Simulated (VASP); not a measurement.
# Ca3MgO4 (an interface model) in VASP: single point with PBEsol

Aim: the single point of Ca3MgO4 (an interface model) with PBEsol.

All numbers are computed with VASP 6.6.1; they aren't measurements. Logs are shortened: lines on timing, memory, paths and dates and some standing lists are left out, and cuts for length are marked.

## Step 1: The cell of the first run

The cell holds layers of an interface, 16 atoms: a = 3.371 Å, b = 3.371 Å, c = 18.102 Å, α = 90.00°, β = 90.00°, γ = 90.00°.

## Step 2: Single point, PBEsol

File INCAR:

```
SYSTEM = Ca3MgO4
PREC = Accurate ; ENCUT = 520
EDIFF = 1E-6 ; ISMEAR = -1
SIGMA = 0.05 ; LREAL = .False.
LASPH = .True. ; NELM = 120
ALGO = Normal ; ISIF = 2
LWAVE = .False. ; LCHARG = .False.
GGA = PS ; NBANDS = 70
GGA_COMPAT = .False.
```

File KPOINTS:

```
regular mesh
0
Gamma
  6 6 1
  0 0 0
```

File POSCAR:

```
Ca3MgO4
1.0
    2.3838000000      2.3838000000      0.0000000000
   -2.3838000000      2.3838000000      0.0000000000
    0.0000000000      0.0000000000     18.1023070000
O Mg Ca
8 2 6
Direct
    0.5000000000      0.5000000000      0.0000000000
    0.5000000000      0.5000000000      0.2098910000
    0.5000000000      0.5000000000      0.4732600000
    0.5000000000      0.5000000000      0.7366300000
    0.0000000000      0.0000000000      0.1049450000
    0.0000000000      0.0000000000      0.3415760000
    0.0000000000      0.0000000000      0.6049450000
    0.0000000000      0.0000000000      0.8683150000
    0.0000000000      0.0000000000      0.0000000000
    0.5000000000      0.5000000000      0.1049450000
    0.0000000000      0.0000000000      0.2098910000
    0.0000000000      0.0000000000      0.4732600000
    0.0000000000      0.0000000000      0.7366300000
    0.5000000000      0.5000000000      0.3415760000
    0.5000000000      0.5000000000      0.6049450000
    0.5000000000      0.5000000000      0.8683150000
```

Potentials or basis: VASP PAW PBE potentials, release 64 (O, Mg, Ca_sv).

On the command line:

```console
cat potpaw_PBE.64/O/POTCAR potpaw_PBE.64/Mg/POTCAR potpaw_PBE.64/Ca_sv/POTCAR > POTCAR
mpirun -np 1 vasp_std > vasp.out
```

OUTCAR:

```text
SYSTEM = Ca3MgO4
   PREC = Accurate
   ENCUT = 520
   EDIFF = 1E-6
   ISMEAR = -1
   LREAL = .False.
   LASPH = .True.
   NELM = 120
   ISIF = 2
   GGA = PS

 ion  position               nearest neighbor table
   1  0.500  0.500  0.000-  10 1.90   9 2.38   9 2.38   9 2.38   9 2.38  16 2.38
   2  0.500  0.500  0.210-  10 1.90  11 2.38  11 2.38  11 2.38  11 2.38  14 2.38
   3  0.500  0.500  0.473-  14 2.38  12 2.38  12 2.38  12 2.38  12 2.38  15 2.38
   4  0.500  0.500  0.737-  13 2.38  13 2.38  13 2.38  13 2.38  15 2.38  16 2.38
   5  0.000  0.000  0.105-   9 1.90  11 1.90  10 2.38  10 2.38  10 2.38  10 2.38
   6  0.000  0.000  0.342-  12 2.38  14 2.38  14 2.38  14 2.38  14 2.38  11 2.38
   7  0.000  0.000  0.605-  15 2.38  15 2.38  15 2.38  15 2.38  12 2.38  13 2.38
   8  0.000  0.000  0.868-  16 2.38  16 2.38  16 2.38  16 2.38   9 2.38  13 2.38
   9  0.000  0.000  0.000-   5 1.90   1 2.38   1 2.38   1 2.38   1 2.38   8 2.38  10 3.05  10 3.05
                            10 3.05  10 3.05  16 3.37  16 3.37  16 3.37  16 3.37
  10  0.500  0.500  0.105-   1 1.90   2 1.90   5 2.38   5 2.38   5 2.38   5 2.38   9 3.05   9 3.05
                             9 3.05   9 3.05  11 3.05  11 3.05  11 3.05  11 3.05
  11  0.000  0.000  0.210-   5 1.90   2 2.38   2 2.38   2 2.38   2 2.38   6 2.38  10 3.05  10 3.05
                            10 3.05  10 3.05
  12  0.000  0.000  0.473-   6 2.38   3 2.38   3 2.38   3 2.38   3 2.38   7 2.38
  13  0.000  0.000  0.737-   4 2.38   4 2.38   4 2.38   4 2.38   7 2.38   8 2.38
  14  0.500  0.500  0.342-   3 2.38   6 2.38   6 2.38   6 2.38   6 2.38   2 2.38
  15  0.500  0.500  0.605-   7 2.38   7 2.38   7 2.38   7 2.38   3 2.38   4 2.38
  16  0.500  0.500  0.868-   8 2.38   8 2.38   8 2.38   8 2.38   1 2.38   4 2.38   9 3.37   9 3.37
                             9 3.37   9 3.37

  LATTYP: Found a simple tetragonal cell.
 ALAT       =     3.3712022900
 C/A-ratio  =     5.3696887469

  Lattice vectors:

 A1 = (   2.3838000000,   2.3838000000,   0.0000000000)
 A2 = (  -2.3838000000,   2.3838000000,   0.0000000000)
 A3 = (   0.0000000000,   0.0000000000,  18.1023070000)

Analysis of symmetry for initial positions (statically):
=====================================================================
 Subroutine PRICEL returns:
 Original cell was already a primitive cell.

 Routine SETGRP: Setting up the symmetry group for a
 simple tetragonal supercell.

 Subroutine GETGRP returns: Found  8 space group operations
 (whereof  8 operations were pure point group operations)
 out of a pool of 16 trial point group operations.

The static configuration has the point symmetry C_4v.

Analysis of symmetry for dynamics (positions and initial velocities):
=====================================================================
 Subroutine PRICEL returns:
 Original cell was already a primitive cell.

 Routine SETGRP: Setting up the symmetry group for a
 simple tetragonal supercell.

 Subroutine GETGRP returns: Found  8 space group operations
 (whereof  8 operations were pure point group operations)
 out of a pool of 16 trial point group operations.

The dynamic configuration has the point symmetry C_4v.

 Subroutine INISYM returns: Found  8 space group operations
 (whereof  8 operations are pure point group operations),
 and found     1 'primitive' translations

----------------------------------------------------------------------------------------

                                     Primitive cell

  volume of cell :     205.7328

  direct lattice vectors                    reciprocal lattice vectors
     2.383800000  2.383800000  0.000000000     0.209749140  0.209749140  0.000000000
    -2.383800000  2.383800000  0.000000000    -0.209749140  0.209749140  0.000000000
     0.000000000  0.000000000 18.102307000     0.000000000  0.000000000  0.055241578

  length of vectors
     3.371202290  3.371202290 18.102307000     0.296630079  0.296630079  0.055241578

  position of ions in fractional coordinates (direct lattice)
     0.500000000  0.500000000  0.000000000
     0.500000000  0.500000000  0.209891000
     0.500000000  0.500000000  0.473260000
     0.500000000  0.500000000  0.736630000
     0.000000000  0.000000000  0.104945000
     0.000000000  0.000000000  0.341576000
[... 8 lines left out ...]
     0.500000000  0.500000000  0.604945000
     0.500000000  0.500000000  0.868315000

  ion indices of the primitive-cell ions
   primitive index   ion index
                 1           1
                 2           2
                 3           3
                 4           4
                 5           5
                 6           6
[... 8 lines left out ...]
                15          15
                16          16

----------------------------------------------------------------------------------------

 KPOINTS: regular mesh

Automatic generation of k-mesh.
 Grid dimensions read from file:
 generate k-points for:    6    6    1

 Generating k-lattice:

  Cartesian coordinates                     Fractional coordinates (reciprocal lattice)
     0.034958190  0.034958190  0.000000000     0.166666667  0.000000000  0.000000000
    -0.034958190  0.034958190  0.000000000     0.000000000  0.166666667  0.000000000
     0.000000000  0.000000000  0.055241578     0.000000000  0.000000000  1.000000000

  Length of vectors
     0.049438346  0.049438346  0.055241578

  Shift w.r.t. Gamma in fractional coordinates (k-lattice)
     0.000000000  0.000000000  0.000000000

 Subroutine IBZKPT returns following result:
 ===========================================

 Found     10 irreducible k-points:

 Following reciprocal coordinates:
            Coordinates               Weight
  0.000000  0.000000  0.000000      1.000000
  0.166667  0.000000  0.000000      4.000000
  0.333333  0.000000  0.000000      4.000000
  0.500000  0.000000  0.000000      2.000000
  0.166667  0.166667  0.000000      4.000000
  0.333333  0.166667  0.000000      8.000000
  0.500000  0.166667  0.000000      4.000000
  0.333333  0.333333  0.000000      4.000000
  0.500000  0.333333  0.000000      4.000000
  0.500000  0.500000  0.000000      1.000000
   k-points           NKPTS =     10   k-points in BZ     NKDIM =     10   number of bands    NBANDS=     70
   number of dos      NEDOS =    301   number of ions     NIONS =     16
   total plane-waves  NPLWV = 109760
   dimension x,y,z NGX =    28 NGY =   28 NGZ =  140
   dimension x,y,z NGXF=    56 NGYF=   56 NGZF=  280
   ions per type =               8   2   6
   NGX,Y,Z   is equivalent  to a cutoff of  13.81, 13.81, 12.86 a.u.
   NGXF,Y,Z  is equivalent  to a cutoff of  27.62, 27.62, 25.71 a.u.
 SYSTEM =  Ca3MgO4
   PREC   = accura    normal or accurate (medium, high low for compatibility)
   ISTART =      0    job   : 0-new  1-cont  2-samecut
   ICHARG =      2    charge: 1-file 2-atom 10-const
   ISPIN  =      1    spin polarized calculation?
   LNONCOLLINEAR =      F non collinear calculations
   LSORBIT =      F    spin-orbit coupling
   LASPH  =      T    aspherical Exc in radial PAW
   ENCUT  =  520.0 eV  38.22 Ry    6.18 a.u.   6.27  6.27 33.66*2*pi/ulx,y,z
   NELM   =    120;   NELMIN=  2; NELMDL= -5     # of ELM steps
   EDIFF  = 0.1E-05   stopping-criterion for ELM
   LREAL  =      F    real-space projection
   EDIFFG = 0.1E-04   stopping-criterion for IOM
   NSW    =      0    number of steps for IOM
   IBRION =     -1    ionic relax: 0-MD 1-quasi-New 2-CG
   NFREE  =      0    steps in history (QN), initial steepest desc. (CG)
   ISIF   =      2    stress and relaxation
   ISYM   =      2    0-nonsym 1-usesym 2-fastsym
   POTIM  = 0.5000    time-step for ionic-motion
   TEBEG  =    0.0;   TEEND  =   0.0 temperature during run
   PSTRESS=    0.0 pullay stress
   NELECT =     112.0000    total number of electrons
   NUPDOWN=      -1.0000    fix difference up-down
   EMIN   =  10.00;   EMAX   =-10.00  energy-range for DOS
   EFERMI =   0.00;   METHOD = LEGACY
   ISMEAR =    -1;   SIGMA  =   0.05  broadening in eV -4-tet -1-fermi 0-gaus
   EFERMI_NEDOS =   21; number of points for ismear=-14 and -15
   IALGO  =     38    algorithm
   IMIX   =      4    mixing-type and parameters
     AMIX     =   0.40;   BMIX     =  1.00
     AMIX_MAG =   1.60;   BMIX_MAG =  1.00
  volume/ion in A,a.u.               =      12.86        86.77
  Fermi-wavevector in a.u.,A,eV,Ry     =   1.336738  2.526069 24.311825  1.786869
  Thomas-Fermi vector in A             =   2.465341
   LORBIT       =      0    0 simple, 1 ext, 2 COOP (PROOUT), +10 PAW based schemes
   GGA     = PS    functional components
   LHFCALC =     F    Hartree Fock is set to
   AEXX    =    0.0000 exact exchange contribution
   IVDW    =     0    specifies the selected vdW correction
   LEPSILON=     F    determine dielectric tensor
   LRPA    =     F    only Hartree local field effects (RPA)
 non-spin polarized calculation
  energy-cutoff  :      520.00
  volume of cell :      205.73
 maximum number of plane-waves:      5564
 NGX is ok and might be reduce to    28
   NGX = 13   NGY = 13   NGZ = 67

 number of electron     111.9999987 magnetization

 Free energy of the ion-electron system (eV)
  ---------------------------------------------------
  ext. energy  EPLUGINS =         0.00000000
  ---------------------------------------------------
  free energy    TOTEN  =      -103.51505844 eV

  energy without entropy =     -103.51505844  energy(sigma->0) =     -103.51505844

 E-fermi :   3.5521     XC(G=0): -10.7867

 val. band max:        2.4175033068   @ k =   0.0000   0.0000   0.0000
 cond. band min:       5.7993214046   @ k =   0.0000   0.0000   0.0000
 fundamental gap:      3.3818180978
 Fermi energy:         3.5521046795

 k-point     1 :       0.0000    0.0000    0.0000
  band No.  band energies     occupation
      1     -34.9922      2.00000
      2     -34.9184      2.00000
      3     -34.8438      2.00000
      4     -34.7725      2.00000
      5     -34.6994      2.00000
      6     -34.1852      2.00000
[... 60 lines left out ...]
     67       8.8307      0.00000
     68       8.8307      0.00000
[... 637 lines left out ...]
     67      10.3727      0.00000
     68      10.3727      0.00000
 [bands above 68 left out]

------------------------ aborting loop because EDIFF is reached ----------------------------------------

  FORCE on cell =-STRESS in cart. coord.  units (eV):
  Direction    XX          YY          ZZ          XY          YZ          ZX
  --------------------------------------------------------------------------------------
  -------------------------------------------------------------------------------------
  Total       -3.6227232     -3.6227232     13.5332313      0.0000000      0.0000000      0.0000000
  in kB      -28.2125394    -28.2125394    105.3922155      0.0000000      0.0000000      0.0000000
  external PRESSURE =      16.3223789 kB  Pullay stress =       0.0000000 kB

 VOLUME and BASIS-vectors are now :
 -----------------------------------------------------------------------------
  energy-cutoff  :      520.00
  volume of cell :      205.73
      direct lattice vectors                 reciprocal lattice vectors
     2.383800000  2.383800000  0.000000000     0.209749140  0.209749140  0.000000000
    -2.383800000  2.383800000  0.000000000    -0.209749140  0.209749140  0.000000000
     0.000000000  0.000000000 18.102307000     0.000000000  0.000000000  0.055241578

 POSITION                                       TOTAL-FORCE (eV/Angst)
 -----------------------------------------------------------------------------------
      0.00000      2.38380      0.00000         0.000000     -0.000000     -1.056981
      0.00000      2.38380      3.79951         0.000000      0.000000      0.704031
      0.00000      2.38380      8.56710         0.000000      0.000000      0.069106
      0.00000      2.38380     13.33470        -0.000000     -0.000000      0.067196
      0.00000      0.00000      1.89975        -0.000000     -0.000000     -4.068307
      0.00000      0.00000      6.18331        -0.000000     -0.000000      0.357231
[... 8 lines left out ...]
      0.00000      2.38380     10.95090         0.000000      0.000000     -0.087858
      0.00000      2.38380     15.71850         0.000000      0.000000      0.363320
 -----------------------------------------------------------------------------------
    total drift:                               -0.000000      0.000000      0.000172

  FREE ENERGIE OF THE ION-ELECTRON SYSTEM (eV)
  ---------------------------------------------------
  free  energy   TOTEN  =      -103.5150584406 eV

  energy  without entropy=     -103.5150584406  energy(sigma->0) =     -103.51505844
```

It took 3.5 min on 1 thread of Intel Xeon 8481C, shared host; peak memory 0.38 GiB.

Results:

| Item | Value |
| --- | --- |
| Free energy | -103.5151 eV |
| Pressure | 1.6 GPa |
| Largest force | 4.940 eV/Å |
| Band gap on the k mesh | 3.38 eV |

Forces in eV/Å, atoms in the order of the input:
```
O    0.000  0.000 -1.057
O    0.000  0.000  0.704
O    0.000  0.000  0.069
O    0.000  0.000  0.067
O    0.000  0.000 -4.068
O    0.000  0.000  0.357
O    0.000  0.000  0.100
O    0.000  0.000  0.665
Mg   0.000  0.000 -1.619
Mg   0.000  0.000 -0.308
Ca   0.000  0.000  4.940
Ca   0.000  0.000 -0.090
Ca   0.000  0.000 -0.055
Ca   0.000  0.000  0.019
Ca   0.000  0.000 -0.088
Ca   0.000  0.000  0.363
```

Caveat: the PAW data sets were made with another functional, which shifts forces and pressure a little.
